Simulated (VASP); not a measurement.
# Sb3Se2 (P6/mmm) in VASP: further runs, part 2 of 2

VASP 6.6.1. Earlier steps stand in the parts before.

## (3) Relaxation of cell and atoms, PBE

This run uses another cell than the first one, of 28.95 Å³/atom.

Contents of INCAR:

```
SYSTEM = Sb3Se2
PREC = Accurate
ENCUT = 500
EDIFF = 1E-7
ISMEAR = 0
SIGMA = 0.2
LREAL = .False.
LASPH = .True.
NELM = 120
ALGO = Normal
ISIF = 3
LWAVE = .False.
LCHARG = .False.
GGA = PE
IBRION = 2
NSW = 36
EDIFFG = -0.08
GGA_COMPAT = .False.
NELMIN = 4
```

Contents of KPOINTS:

```
Automatic mesh
0
Gamma
  4 4 3
  0 0 0
```

Contents of POSCAR:

```
Sb3Se2
1.0
    5.0886597400      0.0000000000      0.0000000000
   -2.5443298700      4.4069086100      0.0000000000
    0.0000000000      0.0000000000      6.4544524200
Sb Se
3 2
Direct
    0.0000000000      0.0000000000      0.0000000000
    0.3333333300      0.6666666700      0.5000000000
    0.6666666700      0.3333333300      0.5000000000
    0.0000000000      0.0000000000      0.6585321900
    0.0000000000      0.0000000000      0.3414678100
```

Potentials or basis: VASP PAW PBE potentials, release 64 (Sb, Se).

Started as:

```
cat potpaw_PBE.64/Sb/POTCAR potpaw_PBE.64/Se/POTCAR > POTCAR
mpirun -np 1 vasp_std > vasp.out
```

OUTCAR:

```text
SYSTEM = Sb3Se2
   PREC = Accurate
   ENCUT = 500
   EDIFF = 1E-7
   ISMEAR = 0
   LREAL = .False.
   LASPH = .True.
   NELM = 120
   ISIF = 3
   GGA = PE
   IBRION = 2
   NSW = 36
   EDIFFG = -0.08
   NELMIN = 4

 ion  position               nearest neighbor table
   1  0.000  0.000  0.000-   4 2.20   5 2.20
   2  0.333  0.667  0.500-   3 2.94   3 2.94   3 2.94   5 3.11   4 3.11   5 3.11   4 3.11   5 3.11
                             4 3.11
   3  0.667  0.333  0.500-   2 2.94   2 2.94   2 2.94   5 3.11   4 3.11   4 3.11   5 3.11   4 3.11
                             5 3.11
   4  0.000  0.000  0.659-   5 2.05   1 2.20   3 3.11   2 3.11   3 3.11   2 3.11   3 3.11   2 3.11

   5  0.000  0.000  0.341-   4 2.05   1 2.20   3 3.11   2 3.11   3 3.11   2 3.11   3 3.11   2 3.11

  LATTYP: Found a hexagonal cell.
 ALAT       =     5.0886597400
 C/A-ratio  =     1.2683992937

  Lattice vectors:

 A1 = (   5.0886597400,   0.0000000000,   0.0000000000)
 A2 = (  -2.5443298700,   4.4069086100,   0.0000000000)
 A3 = (   0.0000000000,   0.0000000000,   6.4544524200)

Analysis of symmetry for initial positions (statically):
=====================================================================
 Subroutine PRICEL returns:
 Original cell was already a primitive cell.

 Routine SETGRP: Setting up the symmetry group for a
 hexagonal supercell.

 Subroutine GETGRP returns: Found 24 space group operations
 (whereof 24 operations were pure point group operations)
 out of a pool of 24 trial point group operations.

The static configuration has the point symmetry D_6h.

Analysis of symmetry for dynamics (positions and initial velocities):
=====================================================================
 Subroutine PRICEL returns:
 Original cell was already a primitive cell.

 Routine SETGRP: Setting up the symmetry group for a
 hexagonal supercell.

 Subroutine GETGRP returns: Found 24 space group operations
 (whereof 24 operations were pure point group operations)
 out of a pool of 24 trial point group operations.

The dynamic configuration has the point symmetry D_6h.

 Subroutine INISYM returns: Found 24 space group operations
[... 105 lines left out ...]
     AMIX     =   0.40;   BMIX     =  1.00
     AMIX_MAG =   1.60;   BMIX_MAG =  1.00
  volume/ion in A,a.u.               =      28.95       195.35
  Fermi-wavevector in a.u.,A,eV,Ry     =   0.935399  1.767649 11.904720  0.874972
  Thomas-Fermi vector in A             =   2.062303
   LORBIT       =      0    0 simple, 1 ext, 2 COOP (PROOUT), +10 PAW based schemes
   GGA     = PE    functional components
   LHFCALC =     F    Hartree Fock is set to
   AEXX    =    0.0000 exact exchange contribution
   IVDW    =     0    specifies the selected vdW correction
   LEPSILON=     F    determine dielectric tensor
   LRPA    =     F    only Hartree local field effects (RPA)
 conjugate gradient relaxation of ions
 non-spin polarized calculation
 Gauss-broadening in eV      SIGMA  =   0.20
  energy-cutoff  :      500.00
  volume of cell :      144.74
 maximum number of plane-waves:      3714
 NGX is ok and might be reduce to    40

--------------------------------------- Ionic step        1  -------------------------------------------

 number of electron      27.0000000 magnetization

 Free energy of the ion-electron system (eV)
  ---------------------------------------------------
  ext. energy  EPLUGINS =         0.00000000
  ---------------------------------------------------
  free energy    TOTEN  =       -11.37907108 eV

  energy without entropy =      -11.30488641  energy(sigma->0) =      -11.34197874

 E-fermi :   5.5895     XC(G=0):  -8.9628

 val. band max:        5.4586497740   @ k =   0.2500   0.2500   0.3333
 cond. band min:       5.6055232839   @ k =   0.2500  -0.0000   0.0000
 fundamental gap:      0.1468735099
 Fermi energy:         5.5894774668

 k-point     1 :       0.0000    0.0000    0.0000
  band No.  band energies     occupation
      1     -12.0477      2.00000
      2      -7.9303      2.00000
      3      -5.6722      2.00000
      4      -4.5985      2.00000
      5      -0.7092      2.00000
      6      -0.7092      2.00000
[... 259 lines left out ...]
  FREE ENERGIE OF THE ION-ELECTRON SYSTEM (eV)
  ---------------------------------------------------
  free  energy   TOTEN  =       -16.5860226493 eV

  energy  without entropy=      -16.4619117159  energy(sigma->0) =      -16.52396718

[... ionic steps 4 to 16 ...]

--------------------------------------- Ionic step       17  -------------------------------------------

 number of electron      27.0000003 magnetization

------------------------ aborting loop because EDIFF is reached ----------------------------------------
[... 73 lines left out ...]
--------------------------------------- Ionic step       19  -------------------------------------------

 number of electron      27.0000002 magnetization

 Free energy of the ion-electron system (eV)
  ---------------------------------------------------
  ext. energy  EPLUGINS =         0.00000000
  ---------------------------------------------------
  free energy    TOTEN  =       -17.07865857 eV

  energy without entropy =      -16.98233312  energy(sigma->0) =      -17.03049585

 E-fermi :   2.7265     XC(G=0):  -7.8521

 val. band max:        2.6602774957   @ k =   0.2500  -0.0000   0.0000
 cond. band min:       2.7415906065   @ k =   0.2500  -0.0000   0.3333
 fundamental gap:      0.0813131109
 Fermi energy:         2.7265038041

 k-point     1 :       0.0000    0.0000    0.0000
  band No.  band energies     occupation
      1     -10.5570      2.00000
      2      -9.7284      2.00000
      3      -8.0523      2.00000
      4      -5.4042      2.00000
      5      -2.9037      2.00000
      6      -1.0484      2.00000
[... 181 lines left out ...]
  FREE ENERGIE OF THE ION-ELECTRON SYSTEM (eV)
  ---------------------------------------------------
  free  energy   TOTEN  =       -17.0786585695 eV

  energy  without entropy=      -16.9823331229  energy(sigma->0) =      -17.03049585

 reached required accuracy - stopping structural energy minimisation
```

It took 6.9 min on 1 thread of Intel Xeon (Emerald Rapids), shared host; peak memory 0.27 GiB.

Results:

| Property | Result |
| --- | --- |
| Free energy | -17.0787 eV |
| Relaxed volume | 38.56 Å³/atom |
| Relaxed cell | a = 4.999 Å, b = 4.999 Å, c = 8.911 Å, α = 90.00°, β = 90.00°, γ = 120.00° |
| Space group after relaxing (to 0.1 Å) | P6/mmm (No. 191) |
| Energy gained by relaxing | 1139.9 meV/atom |
| Ionic steps | 19 |
| Pressure after relaxing | 0.0 GPa |
| Largest force after relaxing | 0.064 eV/Å |
| Band gap on the k mesh | zero (an odd number of electrons rules out a gap without spin polarisation) |

Forces in eV/Å, atoms in the order of the input:
```
Sb   0.000  0.000  0.000
Sb   0.000  0.000  0.000
Sb   0.000  0.000  0.000
Se   0.000  0.000 -0.064
Se   0.000  0.000  0.064
```

The path:
| step | energy change (eV) | largest force (eV/Å) | pressure (GPa) | volume (Å³) |
| --- | --- | --- | --- | --- |
| 1 | 0.0000 | 2.3123 | 28.61 | 144.74 |
| 2 | -3.4056 | 0.6202 | -5.47 | 268.67 |
| 3 | -5.2070 | 0.8139 | -0.90 | 197.04 |
| 4 | -5.2088 | 0.7758 | -0.73 | 195.94 |
| 5 | -5.2097 | 0.7234 | -0.51 | 194.49 |
| 6 | -5.2675 | 0.7019 | 0.00 | 191.65 |
| 7 | -5.3831 | 0.2350 | 1.91 | 183.25 |
| 8 | -5.4022 | 0.1985 | 1.95 | 183.13 |
| 9 | -5.4553 | 0.0719 | 2.07 | 182.76 |
| 10 | -5.5341 | 0.2160 | 2.34 | 181.94 |
| 11 | -5.5507 | 0.7520 | 3.10 | 180.01 |
| 12 | -5.5659 | 0.5941 | 2.81 | 180.70 |
| 13 | -5.6426 | 0.3976 | 1.83 | 184.29 |
| 14 | -5.6939 | 0.1220 | 0.40 | 190.34 |
| 15 | -5.6942 | 0.1024 | 0.30 | 190.83 |
| 16 | -5.6960 | 0.0995 | 0.24 | 191.20 |
| 17 | -5.6989 | 0.0908 | 0.06 | 192.33 |
| 18 | -5.6991 | 0.0877 | 0.01 | 192.72 |
| 19 | -5.6996 | 0.0643 | -0.04 | 192.82 |

Final structure:
```cif
data_structure
_symmetry_space_group_name_H-M 'P 1'
_symmetry_Int_Tables_number 1
_cell_length_a 4.9986
_cell_length_b 4.9986
_cell_length_c 8.9111
_cell_angle_alpha 90.000
_cell_angle_beta 90.000
_cell_angle_gamma 120.000
_cell_volume 192.82
loop_
_atom_site_label
_atom_site_type_symbol
_atom_site_fract_x
_atom_site_fract_y
_atom_site_fract_z
_atom_site_occupancy
Sb1 Sb 0.00000 0.00000 0.00000 1
Sb2 Sb 0.33333 0.66667 0.50000 1
Sb3 Sb 0.66667 0.33333 0.50000 1
Se1 Se 0.00000 0.00000 0.70521 1
Se2 Se 0.00000 0.00000 0.29479 1
```

Caveat: the volume moved by over 15 % at a fixed basis, so the end points are rough; spin-orbit coupling is left out, which moves the levels of the heavy elements; an odd number of electrons without spin polarisation forces a metal; a magnetic or distorted state may lie lower; the relaxation stopped at a loose force limit of 0.08 eV/Å, so its end isn't a converged minimum.

## (4) Single point, PBE

This run uses another cell than the first one, of 38.93 Å³/atom.

Contents of INCAR:

```
PREC = Accurate ; ENCUT = 500
EDIFF = 1E-6 ; ISMEAR = 0
SIGMA = 0.2 ; LREAL = False
LASPH = True ; NELM = 120
ALGO = Normal ; ISIF = 2
LWAVE = False ; LCHARG = False
GGA = PE ; NBANDS = 22
GGA_COMPAT = False
```

Contents of KPOINTS:

```
Automatic mesh
0
Gamma
  4 4 3
```

Contents of POSCAR:

```
Sb3Se2
1.0
    5.0088940269      0.0000000000      0.0000000000
   -2.5044470134      4.3378294721      0.0000000000
    0.0000000000      0.0000000000      8.9588413163
Sb Se
3 2
Direct
    0.0000000000      0.0000000000      0.5000000000
    0.3333333333      0.6666666667      0.0000000000
    0.6666666667      0.3333333333      0.0000000000
    0.0000000000      0.0000000000      0.7955433565
    0.0000000000      0.0000000000      0.2044566435
```

Started as:

```
cat potpaw_PBE.64/Sb/POTCAR potpaw_PBE.64/Se/POTCAR > POTCAR
mpirun -np 1 vasp_std > vasp.out
```

It took 52 s on 1 thread of Intel Xeon 8481C, shared host; peak memory 0.32 GiB.

The run converged. Its results:

* Free energy: -17.0804 eV
* Pressure: -0.4 GPa
* Largest force: 0.036 eV/Å
* Band gap on the k mesh: zero (an odd number of electrons rules out a gap without spin polarisation)

Forces on the atoms (eV/Å):
```
Sb   0.000  0.000  0.000
Sb   0.000  0.000  0.000
Sb   0.000  0.000  0.000
Se   0.000  0.000 -0.036
Se   0.000  0.000  0.036
```

Stress tensor (GPa, compression positive):
```
-0.29  0.00  0.00
 0.00 -0.29  0.00
 0.00  0.00 -0.67
```

Levels at points of the mesh, in eV from the Fermi level:
```csv
k point,band 9,band 10,band 11,band 12,band 13,band 14,band 15,band 16,band 17,band 18
"(0.00, 0.00, 0.00)",-2.57,-2.57,-1.50,-1.50,-1.46,-1.18,0.41,0.41,1.93,3.29
"(0.50, 0.00, 0.00)",-2.42,-2.21,-1.72,-1.07,-0.15,0.20,1.10,1.17,1.39,3.66
```

Caveat: the k points lie up to 0.36 Å⁻¹ apart, too coarse for converged energies and pressures of a metal; spin-orbit coupling is left out, which moves the levels of the heavy elements; an odd number of electrons without spin polarisation forces a metal; a magnetic or distorted state may lie lower.

## (5) Overview

```csv
task,cell,gap on the mesh (eV),pressure (GPa),largest force (eV/Å)
single point,"a = 5.008, b = 5.008, c = 8.861 Å, angles 90.0, 90.0, 120.0°, 5 atoms, atomic positions A",none,0.0,-
relaxation of cell and atoms,"relaxed from a = 5.089, b = 5.089, c = 6.454 Å, angles 90.0, 90.0, 120.0°, 5 atoms, atomic positions B",none,0.0,0.06
single point,"a = 5.009, b = 5.009, c = 8.959 Å, angles 90.0, 90.0, 120.0°, 5 atoms, atomic positions C",none,-0.4,0.04
```

Alike in all rows: level PBE; potentials or basis VASP PAW PBE potentials, release 64 (Sb, Se); no spin polarisation; k mesh 4 × 4 × 3; cutoff (eV) 500; smearing gaussian 0.2 eV.

Caveats: some runs use coarse meshes; spin-orbit coupling is left out, which moves the levels of the heavy elements; an odd number of electrons without spin polarisation forces a metal; a magnetic or distorted state may lie lower; the volume moved by over 15 % at a fixed basis, so the end points are rough (at least some runs); the relaxation stopped at a loose force limit of 0.08 eV/Å, so its end isn't a converged minimum (at least some runs).

Absolute energies hang on the potentials; compare differences alone.

The gap in the log of VASP goes by the Fermi energy; the results here count the filled bands.